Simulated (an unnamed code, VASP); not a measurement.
## Two plane-wave programs on Na

```
Na
1.0
     0.00000    3.58849    3.58849
     3.58849    0.00000    3.58849
     3.58849    3.58849    0.00000
Na
2
Direct
  0.87500 0.87500 0.87500
  0.12500 0.12500 0.12500
```

Alike in both runs: task relaxation of cell and atoms; functional PBE; k mesh 9 × 9 × 9; occupations fermi-dirac, width 0.05 eV; no spin polarisation.

|  | VASP | unnamed code |
| --- | --- | --- |
| version | VASP 6.6.1 | unnamed code |
| potentials or method | VASP PAW PBE potentials, release 64 (Na_pv) | PAW with the unnamed code's default frozen-core files, scalar-relativistic |
| plane-wave cutoff (eV) | 500 | 420 |
| valence electrons in the cell | 14 | 18 |

```tsv
	VASP	unnamed code	unnamed code less VASP
relaxed volume (Å³/atom)	53.49	54.14	+0.652
relaxed cell length with the largest relative difference (Å)	5.328	5.350	+0.0216
```

VASP's potentials hold 14 valence electrons a cell and the unnamed code's 18, so a difference there can come from the potentials and not from the codes.

Noted on VASP's run: the volume moved by over 15 %.

Run times:

|  | VASP | unnamed code |
| --- | --- | --- |
| wall time | not given | 11 s |
| run on | 1 core | 1 thread |
| processor | AMD EPYC 9R45 (Zen 5) | Arm Neoverse V1 |
| launch command | `mpirun -np 1 vasp_std > vasp.out` | `dft run input.yaml --threads 1 --pin off --max-ram 2048MiB --backend cpu --events-out ev --progress --plain --runs-dir out` |

Each time is that of a single run on a shared host, so it is rough. The unnamed code's time covers its whole relaxation, of 5 steps. The unnamed code was a development build. These times show the scale of the cost.
